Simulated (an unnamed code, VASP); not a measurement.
## Bi2TeO3: VASP beside the unnamed code

```xyz
6
Lattice="3.5145 0.0000 0.0000 0.0000 3.5145 0.0000 0.0000 0.0000 8.7182" Properties=species:S:1:pos:R:3 pbc="T T T"
Bi    0.0000    1.7572    5.8053
Bi    1.7572    0.0000    2.9129
Te    0.0000    0.0000    0.0000
O     1.7572    1.7572    0.0000
O     0.0000    1.7572    3.4852
O     1.7572    0.0000    5.2330
```

Change from the starting cell: species swapped into the Zr2CuSb3 type (P-4m2, No. 115).

Alike in both runs: functional PBE; k mesh 6 × 6 × 2; occupations gaussian, width 0.1 eV; no spin polarisation.

The unnamed code relaxed the structure, and its values are those at the end. VASP's run is a single point on that final structure, the one shown.

|  | VASP | unnamed code |
| --- | --- | --- |
| version | VASP 6.6.1 | unnamed code |
| potentials or method | VASP PAW PBE potentials, release 64 (Bi_d, Te, O) | scalar-relativistic, plane waves, PAW |
| plane-wave cutoff (eV) | 520 | 420 |
| valence electrons in the cell | 54 | 64 |

```csv
,VASP,unnamed code,unnamed code less VASP
gap on the k mesh at the Fermi level (eV),none,none,-
pressure (GPa),0.1,0.1,+0.06
rms of the force components (eV/Å),0.006,0.010,+0.0045
```

A gap of «none» marks a metal or a gap that the smearing closes. VASP's potentials hold 54 valence electrons a cell and the unnamed code's 64, so a difference there can come from the potentials and not from the codes.

The k mesh is coarse, so the values compare programs but aren't converged. Spin-orbit coupling is off throughout.

How long it took:

- unnamed code: 14 s of wall time on 1 thread of an Arm Neoverse V2, started by `dft run input.yaml --threads 1 --pin off --max-ram 2560MiB --backend cpu --events-out ev --progress --plain --runs-dir out`.

Each run was timed once on a shared host, so it is rough. The unnamed code's time covers its whole relaxation, of 2 steps. The unnamed code was a development build. These times show the scale of the cost.
